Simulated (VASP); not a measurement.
# LiNbO3 (R3) in VASP: further runs

Runs on LiNbO3. Level: PBE. Tasks: single point.

Program: VASP 6.6.1. These are calculated values, not measurements. Logs are shortened: lines on timing, memory, paths and dates and some standing lists are left out, and cuts for length are marked.

## (1) The cell of the first run

The structure is trigonal, space group R3 (No. 146). The conventional cell has a = 5.190 Å, b = 5.190 Å, c = 32.533 Å, α = 90.00°, β = 90.00°, γ = 120.00°. Within 2.8 Å of Li (site symmetry 3) lie 6 O at 2.08 to 2.27 Å. Within 2.8 Å of Li (site symmetry 3) lie 6 O at 2.08 to 2.27 Å. Within 2.8 Å of Li (site symmetry 3) lie 6 O at 2.08 to 2.27 Å. Within 2.8 Å of Li (site symmetry 3) lie 3 O at 2.08 Å. Nb (site symmetry 3) has 6 O at 1.88 to 2.16 Å within 2.5 Å. Within 2.5 Å of Nb (site symmetry 3) lie 6 O at 1.88 to 2.16 Å. Within 3.1 Å of Nb (site symmetry 3) lie 6 O at 2.16 to 2.91 Å and 4 Li at 3.07 to 3.08 Å. Within 2.5 Å of Nb (site symmetry 3) lie 6 O at 1.88 to 2.16 Å.

## (2) Single point, PBE (the distance across one plane changed)

INCAR

```
SYSTEM = LiNbO3
PREC = Accurate
ENCUT = 520
EDIFF = 1E-6
ISMEAR = 0
SIGMA = 0.05
LREAL = Auto
LASPH = .True.
NELM = 80
ALGO = Normal
ISIF = 2
LWAVE = .False.
LCHARG = .False.
GGA = PE
NBANDS = 84
ISYM = 0
LUSENCCL = .False.
```

KPOINTS

```
regular mesh
0
Gamma
  5 5 3
  0 0 0
```

POSCAR

```
LiNbO3
1.0
   -5.1896854048      0.0000000000      0.0000000000
   -2.5948427024     -4.4943993982      0.0000000000
   -2.5948427024     -1.4981331327     10.8443622691
Li Nb O
4 4 12
Direct
    0.3879905041      0.3879905041      0.5383284877
    0.8649370507      0.8649370507      0.1074888479
    0.1264637774      0.1264637774      0.3229086678
    0.6495172308      0.6495172308      0.7537483077
    0.5091461689      0.5091461689      0.1748614932
    1.0321996223      1.0321996223      0.6057011331
    0.2937263490      0.2937263490      0.8211209530
    0.7706728956      0.7706728956      0.3902813132
    0.2999083931      0.6630078709      0.6868533096
    0.7768549397      0.1399544175      0.2560136698
    0.0525304264      0.2999083931      0.6868533096
    0.5294769730      0.7768549397      0.2560136698
    0.6630078709      0.0525304264      0.6868533096
    0.1399544175      0.5294769730      0.2560136698
    0.5153282130      0.2679502463      0.0405938499
    0.0383816664      0.7910036997      0.4714334897
    0.2679502463      0.8784276908      0.0405938499
    0.7910036997      0.4014811442      0.4714334897
    0.8784276908      0.5153282130      0.0405938499
    0.4014811442      0.0383816664      0.4714334897
```

Potentials or basis: VASP PAW PBE potentials, release 64 (Li_sv, Nb_sv, O).

Command:

```console
cat potpaw_PBE.64/Li_sv/POTCAR potpaw_PBE.64/Nb_sv/POTCAR potpaw_PBE.64/O/POTCAR > POTCAR
mpirun -np 1 vasp_std > vasp.out
```

OUTCAR:

```text
SYSTEM = LiNbO3
   PREC = Accurate
   ENCUT = 520
   EDIFF = 1E-6
   ISMEAR = 0
   LREAL = Auto
   LASPH = .True.
   NELM = 80
   ISIF = 2
   GGA = PE
   ISYM = 0

 ion  position               nearest neighbor table
   1  0.388  0.388  0.538-  20 2.08  16 2.08  18 2.08   9 2.27  11 2.27  13 2.27
   2  0.865  0.865  0.107-  19 2.08  15 2.08  17 2.08  10 2.27  12 2.27  14 2.27
   3  0.126  0.126  0.323-  12 2.08  14 2.08  10 2.08  18 2.27  20 2.27  16 2.27
   4  0.650  0.650  0.754-  13 2.08  11 2.08   9 2.08
   5  0.509  0.509  0.175-  14 1.88  10 1.88  12 1.88  15 2.16  17 2.16  19 2.16
   6  0.032  0.032  0.606-  11 1.88  13 1.88   9 1.88  16 2.16  20 2.16  18 2.16
   7  0.294  0.294  0.821-  13 2.16  11 2.16   9 2.16
   8  0.771  0.771  0.390-  20 1.88  16 1.88  18 1.88  14 2.16  12 2.16  10 2.16
   9  0.300  0.663  0.687-   6 1.88   4 2.08   7 2.16   1 2.27
  10  0.777  0.140  0.256-   5 1.88   3 2.08   8 2.16   2 2.27
  11  0.053  0.300  0.687-   6 1.88   4 2.08   7 2.16   1 2.27
  12  0.529  0.777  0.256-   5 1.88   3 2.08   8 2.16   2 2.27
  13  0.663  0.053  0.687-   6 1.88   4 2.08   7 2.16   1 2.27
  14  0.140  0.529  0.256-   5 1.88   3 2.08   8 2.16   2 2.27
  15  0.515  0.268  0.041-   2 2.08   5 2.16
  16  0.038  0.791  0.471-   8 1.88   1 2.08   6 2.16   3 2.27
  17  0.268  0.878  0.041-   2 2.08   5 2.16
  18  0.791  0.401  0.471-   8 1.88   1 2.08   6 2.16   3 2.27
  19  0.878  0.515  0.041-   2 2.08   5 2.16
  20  0.401  0.038  0.471-   8 1.88   1 2.08   6 2.16   3 2.27

IMPORTANT INFORMATION: All symmetrisations will be switched off!
NOSYMM: (Re-)initialisation of all symmetry stuff for point group C_1.

----------------------------------------------------------------------------------------

                                     Primitive cell

  volume of cell :     252.9395

  direct lattice vectors                    reciprocal lattice vectors
    -5.189685405  0.000000000  0.000000000    -0.192689907  0.111249570 -0.030737938
    -2.594842702 -4.494399398  0.000000000    -0.000000000 -0.222499140 -0.030737938
    -2.594842702 -1.498133133 10.844362269     0.000000000  0.000000000  0.092213814

  length of vectors
     5.189685405  5.189685405 11.250680182     0.224612306  0.224612306  0.092213814

  position of ions in fractional coordinates (direct lattice)
     0.387990504  0.387990504  0.538328488
     0.864937051  0.864937051  0.107488848
     0.126463777  0.126463777  0.322908668
     0.649517231  0.649517231  0.753748308
     0.509146169  0.509146169  0.174861493
     0.032199622  0.032199622  0.605701133
[... 12 lines left out ...]
     0.878427691  0.515328213  0.040593850
     0.401481144  0.038381666  0.471433490

  ion indices of the primitive-cell ions
   primitive index   ion index
                 1           1
                 2           2
                 3           3
                 4           4
                 5           5
                 6           6
[... 12 lines left out ...]
                19          19
                20          20

----------------------------------------------------------------------------------------

 KPOINTS: regular mesh

Automatic generation of k-mesh.
 Grid dimensions read from file:
 generate k-points for:    5    5    3

 Generating k-lattice:

  Cartesian coordinates                     Fractional coordinates (reciprocal lattice)
    -0.038537981  0.022249914 -0.006147588     0.200000000  0.000000000  0.000000000
    -0.000000000 -0.044499828 -0.006147588     0.000000000  0.200000000  0.000000000
     0.000000000  0.000000000  0.030737938     0.000000000  0.000000000  0.333333333

  Length of vectors
     0.044922461  0.044922461  0.030737938

  Shift w.r.t. Gamma in fractional coordinates (k-lattice)
     0.000000000  0.000000000  0.000000000

 -----------------------------------------------------------------------------
|                                                                             |
|           W    W    AA    RRRRR   N    N  II  N    N   GGGG   !!!           |
|           W    W   A  A   R    R  NN   N  II  NN   N  G    G  !!!           |
|           W    W  A    A  R    R  N N  N  II  N N  N  G       !!!           |
|           W WW W  AAAAAA  RRRRR   N  N N  II  N  N N  G  GGG   !            |
|           WW  WW  A    A  R   R   N   NN  II  N   NN  G    G                |
|           W    W  A    A  R    R  N    N  II  N    N   GGGG   !!!           |
|                                                                             |
|     Your reciprocal lattice and k-lattice belong to different lattice       |
|     classes:                                                                |
|                                                                             |
|        The reciprocal lattice is rhombohedral (trigonal),                   |
|        whereas your k-lattice is base-centered monoclinic.                  |
|                                                                             |
|     Results are often still useful ...                                      |
|                                                                             |
 -----------------------------------------------------------------------------

 WARNING: IBZKPT: internal override: KBLOWUP is changed to .FALSE.
      ... skipping the blow-up phase ...

 Subroutine IBZKPT returns following result:
 ===========================================

 Found     38 irreducible k-points:

 Following reciprocal coordinates:
            Coordinates               Weight
  0.000000  0.000000  0.000000      1.000000
  0.200000  0.000000  0.000000      2.000000
  0.400000  0.000000  0.000000      2.000000
  0.000000  0.200000  0.000000      2.000000
  0.200000  0.200000  0.000000      2.000000
  0.400000  0.200000  0.000000      2.000000
[... 16 lines left out ...]
 -0.200000  0.200000  0.333333      2.000000
  0.000000  0.400000  0.333333      2.000000
 [... further k-points ...]
   k-points           NKPTS =     38   k-points in BZ     NKDIM =     38   number of bands    NBANDS=     84
   number of dos      NEDOS =    301   number of ions     NIONS =     20
   total plane-waves  NPLWV = 134400
   dimension x,y,z NGX =    40 NGY =   40 NGZ =   84
   dimension x,y,z NGXF=    80 NGYF=   80 NGZF=  168
   ions per type =               4   4  12
   NGX,Y,Z   is equivalent  to a cutoff of  12.81, 12.81, 12.41 a.u.
   NGXF,Y,Z  is equivalent  to a cutoff of  25.63, 25.63, 24.82 a.u.
 SYSTEM =  LiNbO3
   PREC   = accura    normal or accurate (medium, high low for compatibility)
   ISTART =      0    job   : 0-new  1-cont  2-samecut
   ICHARG =      2    charge: 1-file 2-atom 10-const
   ISPIN  =      1    spin polarized calculation?
   LNONCOLLINEAR =      F non collinear calculations
   LSORBIT =      F    spin-orbit coupling
   LASPH  =      T    aspherical Exc in radial PAW
   ENCUT  =  520.0 eV  38.22 Ry    6.18 a.u.   9.65  9.65 20.92*2*pi/ulx,y,z
   NELM   =     80;   NELMIN=  2; NELMDL= -5     # of ELM steps
   EDIFF  = 0.1E-05   stopping-criterion for ELM
   LREAL  =      T    real-space projection
   EDIFFG = 0.1E-04   stopping-criterion for IOM
   NSW    =      0    number of steps for IOM
   IBRION =     -1    ionic relax: 0-MD 1-quasi-New 2-CG
   NFREE  =      0    steps in history (QN), initial steepest desc. (CG)
   ISIF   =      2    stress and relaxation
   ISYM   =      0    0-nonsym 1-usesym 2-fastsym
   POTIM  = 0.5000    time-step for ionic-motion
   TEBEG  =    0.0;   TEEND  =   0.0 temperature during run
   PSTRESS=    0.0 pullay stress
   NELECT =     136.0000    total number of electrons
   NUPDOWN=      -1.0000    fix difference up-down
   EMIN   =  10.00;   EMAX   =-10.00  energy-range for DOS
   EFERMI =   0.00;   METHOD = LEGACY
   ISMEAR =     0;   SIGMA  =   0.05  broadening in eV -4-tet -1-fermi 0-gaus
   EFERMI_NEDOS =   21; number of points for ismear=-14 and -15
   IALGO  =     38    algorithm
   IMIX   =      4    mixing-type and parameters
     AMIX     =   0.40;   BMIX     =  1.00
     AMIX_MAG =   1.60;   BMIX_MAG =  1.00
  volume/ion in A,a.u.               =      12.65        85.35
  Fermi-wavevector in a.u.,A,eV,Ry     =   1.331217  2.515636 24.111415  1.772139
  Thomas-Fermi vector in A             =   2.460245
   LORBIT       =      0    0 simple, 1 ext, 2 COOP (PROOUT), +10 PAW based schemes
   GGA     = PE    functional components
   LHFCALC =     F    Hartree Fock is set to
   AEXX    =    0.0000 exact exchange contribution
   IVDW    =     0    specifies the selected vdW correction
   LEPSILON=     F    determine dielectric tensor
   LRPA    =     F    only Hartree local field effects (RPA)
 non-spin polarized calculation
 Gauss-broadening in eV      SIGMA  =   0.05
  energy-cutoff  :      520.00
  volume of cell :      252.94
 maximum number of plane-waves:      6865
   NGX = 19   NGY = 19   NGZ = 41

 number of electron     135.9999999 magnetization

 Free energy of the ion-electron system (eV)
  ---------------------------------------------------
  ext. energy  EPLUGINS =         0.00000000
  ---------------------------------------------------
  free energy    TOTEN  =      -146.97263475 eV

  energy without entropy =     -146.94587364  energy(sigma->0) =     -146.95925420

 E-fermi :   3.7293     XC(G=0):  -9.8835

 val. band max:        3.7292826471   @ k =  -0.2000   0.0000   0.3333
 cond. band min:       3.7293130456   @ k =  -0.2000  -0.2000   0.3333
 fundamental gap:      0.0000303986
 Fermi energy:         3.7292927626

 k-point     1 :       0.0000    0.0000    0.0000
  band No.  band energies     occupation
      1     -53.1562      2.00000
      2     -53.1211      2.00000
      3     -52.2440      2.00000
      4     -51.1771      2.00000
      5     -42.7290      2.00000
      6     -41.3321      2.00000
[... 72 lines left out ...]
     79       6.7395      0.00000
[... 1908 lines left out ...]
     79       6.7521      0.00000
     80       7.4280      0.00000

 [... further k-points ...]

 [bands above 80 left out]

------------------------ aborting loop because EDIFF is reached ----------------------------------------

  FORCE on cell =-STRESS in cart. coord.  units (eV):
  Direction    XX          YY          ZZ          XY          YZ          ZX
  --------------------------------------------------------------------------------------
  -------------------------------------------------------------------------------------
  Total       -2.5849780     -2.5818534    -26.0056326     -0.0029512      0.0032394      0.0006573
  in kB      -16.3738465    -16.3540549   -164.7256734     -0.0186938      0.0205193      0.0041637
  external PRESSURE =     -65.8178583 kB  Pullay stress =       0.0000000 kB

 VOLUME and BASIS-vectors are now :
 -----------------------------------------------------------------------------
  energy-cutoff  :      520.00
  volume of cell :      252.94
      direct lattice vectors                 reciprocal lattice vectors
    -5.189685405  0.000000000  0.000000000    -0.192689907  0.111249570 -0.030737938
    -2.594842702 -4.494399398  0.000000000    -0.000000000 -0.222499140 -0.030737938
    -2.594842702 -1.498133133 10.844362269     0.000000000  0.000000000  0.092213814

 POSITION                                       TOTAL-FORCE (eV/Angst)
 -----------------------------------------------------------------------------------
     -4.41720     -2.55027      5.83783         0.000824      0.000801     -0.465405
     -7.01204     -4.04841      1.16565        -0.000481      0.000674     -0.248182
     -1.82236     -1.05214      3.50174        -0.001914     -0.001397     -0.518729
     -7.01204     -4.04841      8.17392         0.000787     -0.000384     -0.364407
     -4.41720     -2.55027      1.89626         0.000423      0.000169     -3.188746
     -1.82236     -1.05214      6.56844        -0.000817     -0.000267     -3.661201
[... 12 lines left out ...]
     -6.00129     -2.37691      0.44021         0.408443      0.296504     -1.509297
     -3.40645     -0.87877      5.11240         0.608804     -0.484870      1.213790
 -----------------------------------------------------------------------------------
    total drift:                                0.002782      0.003317      0.006998

  FREE ENERGIE OF THE ION-ELECTRON SYSTEM (eV)
  ---------------------------------------------------
  free  energy   TOTEN  =      -146.9726347519 eV

  energy  without entropy=     -146.9458736384  energy(sigma->0) =     -146.95925420
```

It took 10 min on 1 × NVIDIA H100 80GB with 1 thread of AMD EPYC 7R13 (Zen 3), shared host; peak memory 1.7 GiB.

Results:

```yaml
Free_energy: -146.9726 eV
Largest_force: 3.661 eV/Å
Band_gap_on_the_k_mesh: zero (filled and empty bands touch)
```

Forces in eV/Å, atoms in the order of the input:
```
Li   0.001  0.001 -0.465
Li   0.000  0.001 -0.248
Li  -0.002 -0.001 -0.519
Li   0.001  0.000 -0.364
Nb   0.000  0.000 -3.189
Nb  -0.001  0.000 -3.661
Nb   0.000  0.000  1.769
Nb   0.000  0.000 -3.120
O   -0.056  1.420  2.401
O   -0.119  0.897  1.158
O   -1.203 -0.760  2.400
O   -0.716 -0.552  1.160
O    1.260 -0.658  2.401
O    0.836 -0.344  1.160
O    0.050 -0.502 -1.506
O   -0.726 -0.283  1.215
O   -0.460  0.204 -1.509
O    0.118  0.767  1.214
O    0.408  0.297 -1.509
O    0.609 -0.485  1.214
```

Caveat: the cell differs from its parent crystal (the distance across one plane changed); the cutoff is under 1.25 times the usual one of these potentials, so pressure, stress and relaxed cells hold a basis-set (Pulay) error; forces of over 1 eV/Å act on the atoms, so gaps and moduli don't describe the material at rest.

## (3) Single point, PBE (the distance across one plane changed)

INCAR

```
SYSTEM = LiNbO3
PREC = Accurate
ENCUT = 520
EDIFF = 1E-6
ISMEAR = 0
SIGMA = 0.05
LREAL = Auto
LASPH = .True.
NELM = 100
ALGO = Normal
ISIF = 2
LWAVE = .False.
LCHARG = .True.
GGA = PE
LELF = .True.
LVHAR = .True.
ISYM = 0
NBANDS = 84
LUSENCCL = .False.
```

KPOINTS is that of step 2.

POSCAR

```
LiNbO3
1.0
   -5.1896854048      0.0000000000      0.0000000000
   -2.5948427024     -4.4943993982      0.0000000000
   -2.5948427024     -1.4981331327     11.3443622691
Li Nb O
4 4 12
Direct
    0.3958994030      0.3958994030      0.5146017909
    0.8665162323      0.8665162323      0.1027513031
    0.1312078177      0.1312078177      0.3086765470
    0.6605909884      0.6605909884      0.7205270348
    0.5117151615      0.5117151615      0.1671545156
    1.0410983322      1.0410983322      0.5790050034
    0.3057899176      0.3057899176      0.7849302473
    0.7764067468      0.7764067468      0.3730797595
    0.3099993571      0.6730988349      0.6565804176
    0.7806161864      0.1437156642      0.2447299297
    0.0626213904      0.3099993571      0.6565804176
    0.5332382197      0.7806161864      0.2447299297
    0.6730988349      0.0626213904      0.6565804176
    0.1437156642      0.5332382197      0.2447299297
    0.5159246010      0.2685466343      0.0388046858
    0.0453077718      0.7979298051      0.4506551736
    0.2685466343      0.8790240788      0.0388046858
    0.7979298051      0.4084072496      0.4506551736
    0.8790240788      0.5159246010      0.0388046858
    0.4084072496      0.0453077718      0.4506551736
```

Potentials or basis: VASP PAW PBE potentials, release 64 (Li_sv, Nb_sv, O).

Command:

```console
cat potpaw_PBE.64/Li_sv/POTCAR potpaw_PBE.64/Nb_sv/POTCAR potpaw_PBE.64/O/POTCAR > POTCAR
mpirun -np 1 vasp_std > vasp.out
```

It used 380 s of CPU time on 1 × NVIDIA H100 80GB with 1 thread of AMD EPYC 7R13 Processor (Zen 3), with other jobs on the host.

It converged, with:

```yaml
Free_energy: -144.5210 eV
Largest_force: 3.934 eV/Å
Band_gap_on_the_k_mesh: zero (bands 68 and 69 overlap by 0.06 eV)
```

Forces in eV/Å, atoms in the order of the input:
```
Li  -0.001  0.000 -0.467
Li  -0.001  0.000 -0.211
Li   0.000  0.001 -0.510
Li  -0.001 -0.002 -0.712
Nb  -0.001  0.001 -2.884
Nb   0.001  0.001 -3.934
Nb   0.001  0.001 -0.766
Nb   0.000  0.000 -3.122
O    0.011  1.475  2.496
O   -0.131  0.921  1.181
O   -1.283 -0.723  2.499
O   -0.731 -0.572  1.181
O    1.271 -0.751  2.496
O    0.862 -0.347  1.182
O   -0.232 -0.722 -0.690
O   -0.710 -0.275  1.209
O   -0.508  0.560 -0.690
O    0.118  0.752  1.216
O    0.742  0.162 -0.690
O    0.593 -0.480  1.216
```

Levels at points of the mesh, in eV from the Fermi level:
| k point | band 64 | band 65 | band 66 | band 67 | band 68 | band 69 | band 70 | band 71 | band 72 | band 73 |
| --- | --- | --- | --- | --- | --- | --- | --- | --- | --- | --- |
| (0.00, 0.00, 0.00) | -0.75 | -0.75 | -0.69 | -0.12 | -0.12 | -0.04 | 0.26 | 0.26 | 1.25 | 1.25 |

Caveat: the cell differs from its parent crystal (the distance across one plane changed); the cutoff is under 1.25 times the usual one of these potentials, so pressure, stress and relaxed cells hold a basis-set (Pulay) error; forces of over 1 eV/Å act on the atoms, so gaps and moduli don't describe the material at rest.

[end of part 1 of 2]
